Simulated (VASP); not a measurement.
# CaSe (Fm-3m) in VASP: single point with PBE

Aim: the single point of CaSe with PBE.

All numbers are computed with VASP 6.6.1; they aren't measurements. Logs are shortened: lines on timing, memory, paths and dates and some standing lists are left out, and cuts for length are marked.

### 1 The cell of the first run

Symmetry: Fm-3m, No. 225, cubic system. The conventional cell has a = 5.890 Å, b = 5.890 Å, c = 5.890 Å, α = 90.00°, β = 90.00°, γ = 90.00°. Within 3.9 Å of Ca (site symmetry m-3m) lie 6 Se at 2.94 Å. Within 3.9 Å of Se (site symmetry m-3m) lie 6 Ca at 2.94 Å.

### 2 Single point, PBE

File INCAR:

```
PREC = Accurate ; ENCUT = 500
EDIFF = 1E-6 ; ISMEAR = 0
SIGMA = 0.02 ; LREAL = False
LASPH = True ; NELM = 120
ALGO = Normal ; ISIF = 2
LWAVE = False ; LCHARG = True
GGA = PE ; LELF = True
LVHAR = True ; NBANDS = 15
GGA_COMPAT = False
```

File KPOINTS:

```
Automatic mesh
0
Gamma
  8 8 8
```

File POSCAR:

```
CaSe
1.0
    0.0000000000      2.9450000000      2.9450000000
    2.9450000000      0.0000000000      2.9450000000
    2.9450000000      2.9450000000      0.0000000000
Ca Se
1 1
Direct
    0.0000000000      0.0000000000      0.0000000000
    0.5000000000      0.5000000000      0.5000000000
```

Potentials or basis: VASP PAW PBE potentials, release 64 (Ca_sv, Se).

On the command line:

```
$ cat potpaw_PBE.64/Ca_sv/POTCAR potpaw_PBE.64/Se/POTCAR > POTCAR
$ mpirun -np 1 vasp_std > vasp.out
```

OUTCAR:

```text
PREC = Accurate
   ENCUT = 500
   EDIFF = 1E-6
   ISMEAR = 0
   LREAL = False
   LASPH = True
   NELM = 120
   ISIF = 2
   GGA = PE

 ion  position               nearest neighbor table
   1  0.000  0.000  0.000-   2 2.94   2 2.94   2 2.94   2 2.94   2 2.94   2 2.94
   2  0.500  0.500  0.500-   1 2.94   1 2.94   1 2.94   1 2.94   1 2.94   1 2.94

  LATTYP: Found a face centered cubic cell.
 ALAT       =     5.8900000000

  Lattice vectors:

 A1 = (   0.0000000000,   2.9450000000,   2.9450000000)
 A2 = (   2.9450000000,   0.0000000000,   2.9450000000)
 A3 = (   2.9450000000,   2.9450000000,   0.0000000000)

Analysis of symmetry for initial positions (statically):
=====================================================================
 Subroutine PRICEL returns:
 Original cell was already a primitive cell.

 Routine SETGRP: Setting up the symmetry group for a
 face centered cubic supercell.

 Subroutine GETGRP returns: Found 48 space group operations
 (whereof 48 operations were pure point group operations)
 out of a pool of 48 trial point group operations.

The static configuration has the point symmetry O_h .

Analysis of symmetry for dynamics (positions and initial velocities):
=====================================================================
 Subroutine PRICEL returns:
 Original cell was already a primitive cell.

 Routine SETGRP: Setting up the symmetry group for a
 face centered cubic supercell.

 Subroutine GETGRP returns: Found 48 space group operations
 (whereof 48 operations were pure point group operations)
 out of a pool of 48 trial point group operations.

The dynamic configuration has the point symmetry O_h .

 Subroutine INISYM returns: Found 48 space group operations
 (whereof 48 operations are pure point group operations),
 and found     1 'primitive' translations

----------------------------------------------------------------------------------------

                                     Primitive cell

  volume of cell :      51.0841

  direct lattice vectors                    reciprocal lattice vectors
     0.000000000  2.945000000  2.945000000    -0.169779287  0.169779287  0.169779287
     2.945000000  0.000000000  2.945000000     0.169779287 -0.169779287  0.169779287
     2.945000000  2.945000000  0.000000000     0.169779287  0.169779287 -0.169779287

  length of vectors
     4.164858941  4.164858941  4.164858941     0.294066351  0.294066351  0.294066351

  position of ions in fractional coordinates (direct lattice)
     0.000000000  0.000000000  0.000000000
     0.500000000  0.500000000  0.500000000

  ion indices of the primitive-cell ions
   primitive index   ion index
                 1           1
                 2           2

----------------------------------------------------------------------------------------

 KPOINTS: Automatic mesh

Automatic generation of k-mesh.
 Grid dimensions read from file:
 generate k-points for:    8    8    8

 Generating k-lattice:

  Cartesian coordinates                     Fractional coordinates (reciprocal lattice)
    -0.021222411  0.021222411  0.021222411     0.125000000  0.000000000  0.000000000
     0.021222411 -0.021222411  0.021222411     0.000000000  0.125000000  0.000000000
     0.021222411  0.021222411 -0.021222411     0.000000000  0.000000000  0.125000000

  Length of vectors
     0.036758294  0.036758294  0.036758294

  Shift w.r.t. Gamma in fractional coordinates (k-lattice)
     0.000000000  0.000000000  0.000000000

 Subroutine IBZKPT returns following result:
 ===========================================

 Found     29 irreducible k-points:

 Following reciprocal coordinates:
            Coordinates               Weight
  0.000000  0.000000  0.000000      1.000000
  0.125000  0.000000  0.000000      8.000000
  0.250000  0.000000  0.000000      8.000000
  0.375000  0.000000  0.000000      8.000000
  0.500000  0.000000  0.000000      4.000000
  0.125000  0.125000  0.000000      6.000000
[... 16 lines left out ...]
  0.500000  0.250000  0.125000     48.000000
 -0.375000  0.250000  0.125000     24.000000
 [... further k-points ...]
   k-points           NKPTS =     29   k-points in BZ     NKDIM =     29   number of bands    NBANDS=     15
   number of dos      NEDOS =    301   number of ions     NIONS =      2
   total plane-waves  NPLWV =  27000
   dimension x,y,z NGX =    30 NGY =   30 NGZ =   30
   dimension x,y,z NGXF=    60 NGYF=   60 NGZF=   60
   ions per type =               1   1
   NGX,Y,Z   is equivalent  to a cutoff of  11.97, 11.97, 11.97 a.u.
   NGXF,Y,Z  is equivalent  to a cutoff of  23.95, 23.95, 23.95 a.u.
 SYSTEM =  unknown system
   PREC   = accura    normal or accurate (medium, high low for compatibility)
   ISTART =      0    job   : 0-new  1-cont  2-samecut
   ICHARG =      2    charge: 1-file 2-atom 10-const
   ISPIN  =      1    spin polarized calculation?
   LNONCOLLINEAR =      F non collinear calculations
   LSORBIT =      F    spin-orbit coupling
   LASPH  =      T    aspherical Exc in radial PAW
   ENCUT  =  500.0 eV  36.75 Ry    6.06 a.u.   7.59  7.59  7.59*2*pi/ulx,y,z
   NELM   =    120;   NELMIN=  2; NELMDL= -5     # of ELM steps
   EDIFF  = 0.1E-05   stopping-criterion for ELM
   LREAL  =      F    real-space projection
   EDIFFG = 0.1E-04   stopping-criterion for IOM
   NSW    =      0    number of steps for IOM
   IBRION =     -1    ionic relax: 0-MD 1-quasi-New 2-CG
   NFREE  =      0    steps in history (QN), initial steepest desc. (CG)
   ISIF   =      2    stress and relaxation
   ISYM   =      2    0-nonsym 1-usesym 2-fastsym
   POTIM  = 0.5000    time-step for ionic-motion
   TEBEG  =    0.0;   TEEND  =   0.0 temperature during run
   PSTRESS=    0.0 pullay stress
   NELECT =      16.0000    total number of electrons
   NUPDOWN=      -1.0000    fix difference up-down
   EMIN   =  10.00;   EMAX   =-10.00  energy-range for DOS
   EFERMI =   0.00;   METHOD = LEGACY
   ISMEAR =     0;   SIGMA  =   0.02  broadening in eV -4-tet -1-fermi 0-gaus
   EFERMI_NEDOS =   21; number of points for ismear=-14 and -15
   IALGO  =     38    algorithm
   IMIX   =      4    mixing-type and parameters
     AMIX     =   0.40;   BMIX     =  1.00
     AMIX_MAG =   1.60;   BMIX_MAG =  1.00
  volume/ion in A,a.u.               =      25.54       172.37
  Fermi-wavevector in a.u.,A,eV,Ry     =   1.111782  2.100963 16.817598  1.236059
  Thomas-Fermi vector in A             =   2.248349
   LORBIT       =      0    0 simple, 1 ext, 2 COOP (PROOUT), +10 PAW based schemes
   GGA     = PE    functional components
   LHFCALC =     F    Hartree Fock is set to
   AEXX    =    0.0000 exact exchange contribution
   IVDW    =     0    specifies the selected vdW correction
   LEPSILON=     F    determine dielectric tensor
   LRPA    =     F    only Hartree local field effects (RPA)
 non-spin polarized calculation
 Gauss-broadening in eV      SIGMA  =   0.02
  energy-cutoff  :      500.00
  volume of cell :       51.08
 maximum number of plane-waves:      1316
   NGX = 15   NGY = 15   NGZ = 15

 number of electron      15.9999996 magnetization

 Free energy of the ion-electron system (eV)
  ---------------------------------------------------
  ext. energy  EPLUGINS =         0.00000000
  ---------------------------------------------------
  free energy    TOTEN  =        -9.47379534 eV

  energy without entropy =       -9.47379534  energy(sigma->0) =       -9.47379534

 E-fermi :   2.6719     XC(G=0):  -9.2097

 val. band max:        2.5360230861   @ k =   0.0000   0.0000   0.0000
 cond. band min:       4.5285571836   @ k =   0.5000   0.5000   0.0000
 fundamental gap:      1.9925340974
 Fermi energy:         2.6719339985

 k-point     1 :       0.0000    0.0000    0.0000
  band No.  band energies     occupation
      1     -37.1740      2.00000
      2     -18.1702      2.00000
      3     -18.1702      2.00000
      4     -18.1702      2.00000
      5      -9.3081      2.00000
      6       2.5360      2.00000
      7       2.5360      2.00000
      8       2.5360      2.00000
      9       5.9471      0.00000
     10       6.2377      0.00000
     11       6.2377      0.00000
     12       6.2377      0.00000
     13       6.8194      0.00000
     14       6.8194      0.00000
     15      12.2672      0.00000

 k-point     2 :       0.1250    0.0000    0.0000
  band No.  band energies     occupation
      1     -37.1729      2.00000
      2     -18.1885      2.00000
      3     -18.1714      2.00000
      4     -18.1714      2.00000
      5      -9.2121      2.00000
      6       1.7598      2.00000
      7       2.2892      2.00000
      8       2.2892      2.00000
      9       6.1626      0.00000
     10       6.4535      0.00000
     11       6.4535      0.00000
     12       6.9128      0.00000
     13       7.2350      0.00000
     14       7.2350      0.00000
     15      12.4538      0.00000

 k-point     3 :       0.2500    0.0000    0.0000
  band No.  band energies     occupation
      1     -37.1703      2.00000
      2     -18.2320      2.00000
      3     -18.1743      2.00000
      4     -18.1743      2.00000
      5      -8.9681      2.00000
      6       0.5053      2.00000
      7       1.8173      2.00000
      8       1.8173      2.00000
      9       6.2718      0.00000
     10       6.9800      0.00000
     11       6.9800      0.00000
     12       8.2493      0.00000
     13       8.2493      0.00000
     14       8.3454      0.00000
     15      12.0121      0.00000
[... 343 lines left out ...]
 k-point    23 :       0.5000    0.2500    0.1250
  band No.  band energies     occupation
      1     -37.1664      2.00000
      2     -18.2597      2.00000
      3     -18.2031      2.00000
      4     -18.1846      2.00000
      5      -8.6751      2.00000
      6      -0.1931      2.00000
      7       1.0755      2.00000
      8       1.3649      2.00000
      9       6.4254      0.00000
     10       7.7793      0.00000
     11       8.0785      0.00000
     12       8.2408      0.00000
     13       8.7228      0.00000
     14      10.3537      0.00000
     15      10.6726      0.00000

 k-point    24 :      -0.3750    0.2500    0.1250
  band No.  band energies     occupation
      1     -37.1655      2.00000
      2     -18.2690      2.00000
      3     -18.2049      2.00000
      4     -18.1880      2.00000
      5      -8.6023      2.00000
      6      -0.3363      2.00000
      7       0.8789      2.00000
      8       1.2732      2.00000
      9       7.0280      0.00000
     10       7.3141      0.00000
     11       8.2973      0.00000
     12       8.5925      0.00000
     13       8.9349      0.00000
     14       9.8222      0.00000
     15      11.2435      0.00000

 [... further k-points ...]

------------------------ aborting loop because EDIFF is reached ----------------------------------------

  FORCE on cell =-STRESS in cart. coord.  units (eV):
  Direction    XX          YY          ZZ          XY          YZ          ZX
  --------------------------------------------------------------------------------------
  -------------------------------------------------------------------------------------
  Total        0.6230322      0.6230322      0.6230322     -0.0000000      0.0000000     -0.0000000
  in kB       19.5404789     19.5404789     19.5404789     -0.0000000      0.0000000     -0.0000000
  external PRESSURE =      19.5404789 kB  Pullay stress =       0.0000000 kB

 VOLUME and BASIS-vectors are now :
 -----------------------------------------------------------------------------
  energy-cutoff  :      500.00
  volume of cell :       51.08
      direct lattice vectors                 reciprocal lattice vectors
     0.000000000  2.945000000  2.945000000    -0.169779287  0.169779287  0.169779287
     2.945000000  0.000000000  2.945000000     0.169779287 -0.169779287  0.169779287
     2.945000000  2.945000000  0.000000000     0.169779287  0.169779287 -0.169779287

 POSITION                                       TOTAL-FORCE (eV/Angst)
 -----------------------------------------------------------------------------------
      0.00000      0.00000      0.00000        -0.000000      0.000000     -0.000000
      2.94500      2.94500      2.94500         0.000000     -0.000000      0.000000
 -----------------------------------------------------------------------------------
    total drift:                               -0.000000      0.000000      0.000000

  FREE ENERGIE OF THE ION-ELECTRON SYSTEM (eV)
  ---------------------------------------------------
  free  energy   TOTEN  =        -9.4737953414 eV

  energy  without entropy=       -9.4737953414  energy(sigma->0) =       -9.47379534
```

It took 16 s on 1 thread of AMD EPYC 7R13 (Zen 3), shared host; peak memory 0.15 GiB.

What came out:

```
Free energy            : -9.4738 eV
Pressure               : 2.0 GPa
Band gap on the k mesh : 1.99 eV (least direct gap 2.94 eV)
```

A k mesh can miss the band edges.
